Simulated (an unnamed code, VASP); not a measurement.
This is a calculation of Eu2O3 for VASP 6.6.1.

File INCAR:

```
SYSTEM = Eu2O3
PREC = Accurate
ENCUT = 520
EDIFF = 1E-6
ISMEAR = -1
SIGMA = 0.05
LREAL = .FALSE.
LASPH = .TRUE.
NELM = 150
ALGO = Normal
ISIF = 2
LWAVE = .FALSE.
LCHARG = .FALSE.
ISPIN = 2
MAGMOM = 7 7 0 0 0
LORBIT = 11
LMAXMIX = 6
GGA = PS
NBANDS = 38
```

KPOINTS

```
regular mesh
0
G
  8 8 5
  0 0 0
```

POSCAR

```
Eu2O3
1.0
    3.7882997899      0.0000000000      0.0000000000
   -1.8941498949      3.2807638552      0.0000000000
    0.0000000000      0.0000000000      5.8208371100
Eu O
2 3
Direct
    0.3333333333      0.6666666667      0.2424440900
    0.6666666667      0.3333333333      0.7575559100
    0.3333333333      0.6666666667      0.6511035700
    0.6666666667      0.3333333333      0.3488964300
    0.0000000000      0.0000000000      0.0000000000
```

Potentials or basis: VASP PAW PBE potentials, release 64 (Eu, O).

Command:

```sh
$ cat potpaw_PBE.64/Eu/POTCAR potpaw_PBE.64/O/POTCAR > POTCAR
$ mpirun -np 1 vasp_std > vasp.out
```

**Question.** Translate it to the unnamed code. Potentials there: unnamed-code PAW.

**Answer.** As run (the cutoff follows the program's own potentials):

The input input.yaml:

```yaml
crystal:
  lattice:
    - [3.7882997899, 0.0, 0.0]
    - [-1.8941498949, 3.2807638552, 0.0]
    - [0.0, 0.0, 5.82083711]
  atoms:
    - { symbol: Eu, position: [0.3333333333, 0.6666666667, 0.24244409], spin: 7.0 }
    - { symbol: Eu, position: [0.6666666667, 0.3333333333, 0.75755591], spin: 7.0 }
    - { symbol: O, position: [0.3333333333, 0.6666666667, 0.65110357] }
    - { symbol: O, position: [0.6666666667, 0.3333333333, 0.34889643] }
    - { symbol: O, position: [0.0, 0.0, 0.0] }
hamiltonian:
  xc: pbesol
  pseudopotentials: { kind: paw }
magnetization:
  spin_polarized: true
kpoints:
  mp_grid: { grid: [8, 8, 5] }
scf:
  occupations: { method: fermi_dirac, width: 0.05 }
output:
  forces: true
  stress: true
  eigenvalues: true
```

Potentials or basis: unnamed-code PAW.

Command:

```bash
$ dft run input.yaml --threads 2 --pin off --max-ram 5632MiB --backend cpu --events-out ev --progress --plain --runs-dir out
```

Both were run:

|  | VASP | unnamed code | unnamed code less VASP |
| --- | --- | --- | --- |
| gap on the k mesh at the Fermi level (eV) | none | none | - |
| pressure (GPa) | -4.4 | -4.7 | -0.36 |
| traceless stress, the component that is largest in VASP (GPa) | 1.08 | 1.19 | +0.110 |
| rms of the force components (eV/Å) | 0.086 | 0.098 | +0.0122 |
| net moment per atom (μB) | 2.40 | 2.40 | 0.000 |
| size of the moment on the site where the two differ most (μB) | 6.06 | 5.98 | -0.077 |

VASP's potentials were made for PBE, not for PBEsol. Site moments also hang on the region over which each program counts them. Atom by atom the forces differ by 0.013 eV/Å (rms over components). A gap of «none» marks a metal or a gap that the smearing closes. With one functional, cell and mesh, what is left measures potentials, basis and numerics.

Neither program's run includes spin-orbit coupling.

Run times:

- unnamed code: 6.7 s of wall time on 2 threads of an Intel Xeon 6975P-C (Granite Rapids), started by `dft run input.yaml --threads 2 --pin off --max-ram 5632MiB --backend cpu --events-out ev --progress --plain --runs-dir out`.

Each time is that of a single run on a host shared with other jobs, which can slow it. A run may also have computed things that aren't shown. The unnamed code was a development build. These times show the scale of the cost.
